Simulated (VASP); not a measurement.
# WC (Amm2) in VASP: a series of runs

Runs on WC. Level: PBE. Tasks: single point.

Everything below comes from runs of VASP 6.6.1. Logs are shortened: lines on timing, memory, paths and dates and some standing lists are left out, and cuts for length are marked.

**1. The cell of the first run**

The structure is orthorhombic, space group Amm2 (No. 38). The conventional cell has a = 2.829 Å, b = 2.871 Å, c = 5.074 Å, α = 90.00°, β = 90.00°, γ = 90.00°. W (site symmetry mm2) has 6 C at 2.19 to 2.20 Å and 8 W at 2.83 to 2.92 Å within 3.0 Å. Within 3.0 Å of C (site symmetry mm2) lie 6 W at 2.19 to 2.20 Å and 8 C at 2.83 to 2.92 Å.

**2. Single point, PBE (strain -0.0100 x Voigt [1, -1, 0, 0, 0, 0])**

INCAR reads:

```
PREC = Accurate
ENCUT = 1300
EDIFF = 1E-6
ISMEAR = 0
SIGMA = 0.15
LREAL = False
LASPH = True
NELM = 120
ALGO = Normal
ISIF = 2
LWAVE = False
LCHARG = False
GGA = PE
NBANDS = 16
GGA_COMPAT = False
```

KPOINTS reads:

```
Automatic mesh
0
Gamma
  18 18 16
```

POSCAR reads:

```
WC
1.0
    2.8714964216      0.0000000000      0.0000000000
   -1.4357482108      2.5370270066      0.0000000000
    0.0000000000      0.0000000000      2.8290000000
W C
1 1
Direct
    0.0000000000      0.0000000000      0.0000000000
    0.6666666667      0.3333333333      0.5000000000
```

Potentials or basis: VASP PAW PBE potentials, release 64 (W_sv, C_h).

On the command line:

```bash
$ cat potpaw_PBE.64/W_sv/POTCAR potpaw_PBE.64/C_h/POTCAR > POTCAR
$ mpirun -np 1 vasp_std > vasp.out
```

OUTCAR:

```text
PREC = Accurate
   ENCUT = 1300
   EDIFF = 1E-6
   ISMEAR = 0
   LREAL = False
   LASPH = True
   NELM = 120
   ISIF = 2
   GGA = PE

 ion  position               nearest neighbor table
   1  0.000  0.000  0.000-   2 2.19   2 2.19   2 2.19   2 2.19   2 2.20   2 2.20
   2  0.667  0.333  0.500-   1 2.19   1 2.19   1 2.19   1 2.19   1 2.20   1 2.20

  LATTYP: Found a base centered orthorhombic cell.
 ALAT       =     2.8714964216
 B/A-ratio  =     1.7670417330
 C/A-ratio  =     0.9852006009

  Lattice vectors:

 A1 = (   1.4357482108,  -2.5370270066,   0.0000000000)
 A2 = (   1.4357482108,   2.5370270066,   0.0000000000)
 A3 = (   0.0000000000,   0.0000000000,   2.8290000000)

Analysis of symmetry for initial positions (statically):
=====================================================================
 Subroutine PRICEL returns:
 Original cell was already a primitive cell.

 Routine SETGRP: Setting up the symmetry group for a
 base centered orthorhombic supercell.

 Subroutine GETGRP returns: Found  4 space group operations
 (whereof  4 operations were pure point group operations)
 out of a pool of  8 trial point group operations.

The static configuration has the point symmetry C_2v.

Analysis of symmetry for dynamics (positions and initial velocities):
=====================================================================
 Subroutine PRICEL returns:
 Original cell was already a primitive cell.

 Routine SETGRP: Setting up the symmetry group for a
 base centered orthorhombic supercell.

 Subroutine GETGRP returns: Found  4 space group operations
 (whereof  4 operations were pure point group operations)
 out of a pool of  8 trial point group operations.

The dynamic configuration has the point symmetry C_2v.

 Subroutine INISYM returns: Found  4 space group operations
 (whereof  4 operations are pure point group operations),
 and found     1 'primitive' translations

----------------------------------------------------------------------------------------

                                     Primitive cell

  volume of cell :      20.6094

  direct lattice vectors                    reciprocal lattice vectors
     2.871496422  0.000000000  0.000000000     0.348250478  0.197081071  0.000000000
    -1.435748211  2.537027007  0.000000000     0.000000000  0.394162142  0.000000000
     0.000000000  0.000000000  2.829000000     0.000000000  0.000000000  0.353481796

  length of vectors
     2.871496422  2.915112169  2.829000000     0.400149152  0.394162142  0.353481796

  position of ions in fractional coordinates (direct lattice)
     0.000000000  0.000000000  0.000000000
     0.666666667  0.333333333  0.500000000

  ion indices of the primitive-cell ions
   primitive index   ion index
                 1           1
                 2           2

----------------------------------------------------------------------------------------

 KPOINTS: Automatic mesh

Automatic generation of k-mesh.
 Grid dimensions read from file:
 generate k-points for:   18   18   16

 Generating k-lattice:

  Cartesian coordinates                     Fractional coordinates (reciprocal lattice)
     0.019347249  0.010948948  0.000000000     0.055555556  0.000000000  0.000000000
     0.000000000  0.021897897  0.000000000     0.000000000  0.055555556  0.000000000
     0.000000000  0.000000000  0.022092612     0.000000000  0.000000000  0.062500000

  Length of vectors
     0.022230508  0.021897897  0.022092612

  Shift w.r.t. Gamma in fractional coordinates (k-lattice)
     0.000000000  0.000000000  0.000000000

 Subroutine IBZKPT returns following result:
 ===========================================

 Found    819 irreducible k-points:

 Following reciprocal coordinates:
            Coordinates               Weight
  0.000000  0.000000  0.000000      1.000000
  0.055556 -0.000000  0.000000      4.000000
  0.111111 -0.000000  0.000000      4.000000
  0.166667 -0.000000  0.000000      4.000000
  0.222222  0.000000  0.000000      4.000000
  0.277778  0.000000  0.000000      4.000000
[... 16 lines left out ...]
 -0.333333  0.055556  0.000000      4.000000
 -0.277778  0.055556  0.000000      4.000000
 [... further k-points ...]
   k-points           NKPTS =    819   k-points in BZ     NKDIM =    819   number of bands    NBANDS=     16
   number of dos      NEDOS =    301   number of ions     NIONS =      2
   total plane-waves  NPLWV =  46656
   dimension x,y,z NGX =    36 NGY =   36 NGZ =   36
   dimension x,y,z NGXF=    72 NGYF=   72 NGZF=   72
   ions per type =               1   1
   NGX,Y,Z   is equivalent  to a cutoff of  20.84, 20.53, 21.16 a.u.
   NGXF,Y,Z  is equivalent  to a cutoff of  41.68, 41.06, 42.31 a.u.
 SYSTEM =  unknown system
   PREC   = accura    normal or accurate (medium, high low for compatibility)
   ISTART =      0    job   : 0-new  1-cont  2-samecut
   ICHARG =      2    charge: 1-file 2-atom 10-const
   ISPIN  =      1    spin polarized calculation?
   LNONCOLLINEAR =      F non collinear calculations
   LSORBIT =      F    spin-orbit coupling
   LASPH  =      T    aspherical Exc in radial PAW
   ENCUT  = 1300.0 eV  95.55 Ry    9.77 a.u.   8.44  8.57  8.32*2*pi/ulx,y,z
   NELM   =    120;   NELMIN=  2; NELMDL= -5     # of ELM steps
   EDIFF  = 0.1E-05   stopping-criterion for ELM
   LREAL  =      F    real-space projection
   EDIFFG = 0.1E-04   stopping-criterion for IOM
   NSW    =      0    number of steps for IOM
   IBRION =     -1    ionic relax: 0-MD 1-quasi-New 2-CG
   NFREE  =      0    steps in history (QN), initial steepest desc. (CG)
   ISIF   =      2    stress and relaxation
   ISYM   =      2    0-nonsym 1-usesym 2-fastsym
   POTIM  = 0.5000    time-step for ionic-motion
   TEBEG  =    0.0;   TEEND  =   0.0 temperature during run
   PSTRESS=    0.0 pullay stress
   NELECT =      18.0000    total number of electrons
   NUPDOWN=      -1.0000    fix difference up-down
   EMIN   =  10.00;   EMAX   =-10.00  energy-range for DOS
   EFERMI =   0.00;   METHOD = LEGACY
   ISMEAR =     0;   SIGMA  =   0.15  broadening in eV -4-tet -1-fermi 0-gaus
   EFERMI_NEDOS =   21; number of points for ismear=-14 and -15
   IALGO  =     38    algorithm
   IMIX   =      4    mixing-type and parameters
     AMIX     =   0.40;   BMIX     =  1.00
     AMIX_MAG =   1.60;   BMIX_MAG =  1.00
  volume/ion in A,a.u.               =      10.30        69.54
  Fermi-wavevector in a.u.,A,eV,Ry     =   1.564865  2.957166 33.317983  2.448803
  Thomas-Fermi vector in A             =   2.667426
   LORBIT       =      0    0 simple, 1 ext, 2 COOP (PROOUT), +10 PAW based schemes
   GGA     = PE    functional components
   LHFCALC =     F    Hartree Fock is set to
   AEXX    =    0.0000 exact exchange contribution
   IVDW    =     0    specifies the selected vdW correction
   LEPSILON=     F    determine dielectric tensor
   LRPA    =     F    only Hartree local field effects (RPA)
 non-spin polarized calculation
 Gauss-broadening in eV      SIGMA  =   0.15
  energy-cutoff  :     1300.00
  volume of cell :       20.61
 maximum number of plane-waves:      2230
 NGX is ok and might be reduce to    36

 number of electron      18.0000000 magnetization

 Free energy of the ion-electron system (eV)
  ---------------------------------------------------
  ext. energy  EPLUGINS =         0.00000000
  ---------------------------------------------------
  free energy    TOTEN  =       -22.43600050 eV

  energy without entropy =      -22.43258181  energy(sigma->0) =      -22.43429115

 E-fermi :  11.5160     XC(G=0): -13.8729

 val. band max:       11.5143941710   @ k =   0.0000   0.1111   0.5000
 cond. band min:      11.5174366550   @ k =   0.0000   0.1111   0.4375
 fundamental gap:      0.0030424840
 Fermi energy:        11.5159829885

 k-point     1 :       0.0000    0.0000    0.0000
  band No.  band energies     occupation
      1     -62.4765      2.00000
      2     -26.4550      2.00000
      3     -26.3752      2.00000
      4     -26.3323      2.00000
      5      -2.9913      2.00000
      6       7.1566      2.00000
[... 8 lines left out ...]
     15      25.9306      0.00000
     16      28.1181      0.00000

 k-point     2 :       0.0556   -0.0000    0.0000
  band No.  band energies     occupation
      1     -62.4747      2.00000
      2     -26.4515      2.00000
      3     -26.3879      2.00000
      4     -26.3530      2.00000
      5      -2.9081      2.00000
      6       7.1894      2.00000
[... 8 lines left out ...]
     15      25.7370      0.00000
     16      28.3304      0.00000

 k-point     3 :       0.1111   -0.0000    0.0000
  band No.  band energies     occupation
      1     -62.4693      2.00000
      2     -26.4508      2.00000
      3     -26.4414      2.00000
      4     -26.3856      2.00000
      5      -2.6649      2.00000
      6       7.1748      2.00000
[... 8 lines left out ...]
     15      25.4138      0.00000
     16      28.8620      0.00000

 k-point     4 :       0.1667   -0.0000    0.0000
  band No.  band energies     occupation
      1     -62.4610      2.00000
      2     -26.5651      2.00000
      3     -26.4259      2.00000
      4     -26.4157      2.00000
      5      -2.2812      2.00000
      6       6.8138      2.00000
[... 8 lines left out ...]
     15      25.2449      0.00000
     16      29.6455      0.00000

 k-point     5 :       0.2222    0.0000    0.0000
  band No.  band energies     occupation
      1     -62.4508      2.00000
      2     -26.7055      2.00000
      3     -26.4497      2.00000
      4     -26.4068      2.00000
      5      -1.7875      2.00000
      6       6.2580      2.00000
[... 8 lines left out ...]
     15      25.3998      0.00000
     16      29.8994      0.00000

 k-point     6 :       0.2778    0.0000    0.0000
  band No.  band energies     occupation
      1     -62.4400      2.00000
      2     -26.8524      2.00000
      3     -26.4850      2.00000
      4     -26.3864      2.00000
      5      -1.2247      2.00000
      6       5.6983      2.00000
[... 8 lines left out ...]
     15      25.9705      0.00000
     16      29.5317      0.00000

 k-point     7 :       0.3333    0.0000    0.0000
  band No.  band energies     occupation
      1     -62.4299      2.00000
      2     -26.9878      2.00000
      3     -26.5179      2.00000
      4     -26.3671      2.00000
      5      -0.6458      2.00000
      6       5.2050      2.00000
[... 8 lines left out ...]
     15      26.5839      0.00000
     16      28.3927      0.00000

 k-point     8 :       0.3889    0.0000    0.0000
  band No.  band energies     occupation
      1     -62.4216      2.00000
      2     -27.0964      2.00000
      3     -26.5445      2.00000
      4     -26.3514      2.00000
      5      -0.1204      2.00000
      6       4.8139      2.00000
[... 8 lines left out ...]
     15      25.8488      0.00000
     16      28.7045      0.00000

 k-point     9 :       0.4444    0.0000    0.0000
  band No.  band energies     occupation
      1     -62.4161      2.00000
      2     -27.1664      2.00000
      3     -26.5618      2.00000
      4     -26.3411      2.00000
      5       0.2613      2.00000
      6       4.5551      2.00000
[... 8 lines left out ...]
     15      24.8137      0.00000
     16      29.5035      0.00000
[... 172 lines left out ...]
 k-point    19 :       0.4444    0.0556    0.0000
  band No.  band energies     occupation
      1     -62.4144      2.00000
      2     -27.1756      2.00000
      3     -26.5821      2.00000
      4     -26.3378      2.00000
      5       0.4090      2.00000
      6       4.5092      2.00000
[... 8 lines left out ...]
     15      24.6903      0.00000
     16      29.6678      0.00000

 k-point    20 :       0.5000    0.0556    0.0000
  band No.  band energies     occupation
      1     -62.4142      2.00000
      2     -27.1783      2.00000
      3     -26.5813      2.00000
      4     -26.3376      2.00000
      5       0.4146      2.00000
      6       4.4998      2.00000
[... 8 lines left out ...]
     15      24.6510      0.00000
     16      29.6342      0.00000

 k-point    21 :      -0.4444    0.0556    0.0000
  band No.  band energies     occupation
      1     -62.4177      2.00000
      2     -27.1346      2.00000
      3     -26.5681      2.00000
      4     -26.3442      2.00000
      5       0.1469      2.00000
      6       4.6663      2.00000
[... 8 lines left out ...]
     15      25.3765      0.00000
     16      29.0368      0.00000

 k-point    22 :      -0.3889    0.0556    0.0000
  band No.  band energies     occupation
      1     -62.4245      2.00000
      2     -27.0489      2.00000
      3     -26.5441      2.00000
      4     -26.3570      2.00000
      5      -0.3162      2.00000
      6       4.9825      2.00000
[... 8 lines left out ...]
     15      26.4312      0.00000
     16      28.3088      0.00000

 k-point    23 :      -0.3333    0.0556    0.0000
  band No.  band energies     occupation
      1     -62.4336      2.00000
      2     -26.9301      2.00000
      3     -26.5124      2.00000
      4     -26.3744      2.00000
      5      -0.8763      2.00000
      6       5.4173      2.00000
[... 8 lines left out ...]
     15      26.3502      0.00000
     16      28.8831      0.00000

 k-point    24 :      -0.2778    0.0556    0.0000
  band No.  band energies     occupation
      1     -62.4441      2.00000
      2     -26.7910      2.00000
      3     -26.4768      2.00000
      4     -26.3942      2.00000
      5      -1.4527      2.00000
      6       5.9404      2.00000
[... 8 lines left out ...]
     15      25.6510      0.00000
     16      29.7882      0.00000

 [... further k-points ...]
[... 5 lines left out ...]
  --------------------------------------------------------------------------------------
  -------------------------------------------------------------------------------------
  Total        1.8953151      0.5397410      1.3068575      0.0000000      0.0000000      0.0000000
  in kB      147.3417011     41.9594398    101.5950400      0.0000000      0.0000000      0.0000000
  external PRESSURE =      96.9653936 kB  Pullay stress =       0.0000000 kB

 VOLUME and BASIS-vectors are now :
 -----------------------------------------------------------------------------
  energy-cutoff  :     1300.00
  volume of cell :       20.61
      direct lattice vectors                 reciprocal lattice vectors
     2.871496422  0.000000000  0.000000000     0.348250478  0.197081071  0.000000000
    -1.435748211  2.537027007  0.000000000     0.000000000  0.394162142  0.000000000
     0.000000000  0.000000000  2.829000000     0.000000000  0.000000000  0.353481796

 POSITION                                       TOTAL-FORCE (eV/Angst)
 -----------------------------------------------------------------------------------
      0.00000      0.00000      0.00000         0.000000     -0.117026      0.000000
      1.43575      0.84568      1.41450         0.000000      0.117026      0.000000
 -----------------------------------------------------------------------------------
    total drift:                               -0.000000      0.000026      0.000000

  FREE ENERGIE OF THE ION-ELECTRON SYSTEM (eV)
  ---------------------------------------------------
  free  energy   TOTEN  =       -22.4360004954 eV

  energy  without entropy=      -22.4325818076  energy(sigma->0) =      -22.43429115
```

Wall time 13 min (1 thread of Intel Xeon Platinum 8488C (Sapphire Rapids), shared host); peak memory 1.1 GiB.

What came out:

| Item | Value |
| --- | --- |
| Free energy | -22.4360 eV |
| Pressure | 9.7 GPa |
| Largest force | 0.117 eV/Å |
| Band gap on the k mesh | zero (bands 9 and 10 overlap by 1.12 eV) |

Forces on the atoms (eV/Å):
```
W    0.000 -0.117  0.000
C    0.000  0.117  0.000
```

Caveat: the cell differs from its parent crystal (strain -0.0100 x Voigt [1, -1, 0, 0, 0, 0]); the stress differs along the axes, from 4 to 15 GPa; spin-orbit coupling is left out, which moves the levels of the heavy elements.

[end of part 1 of 2]
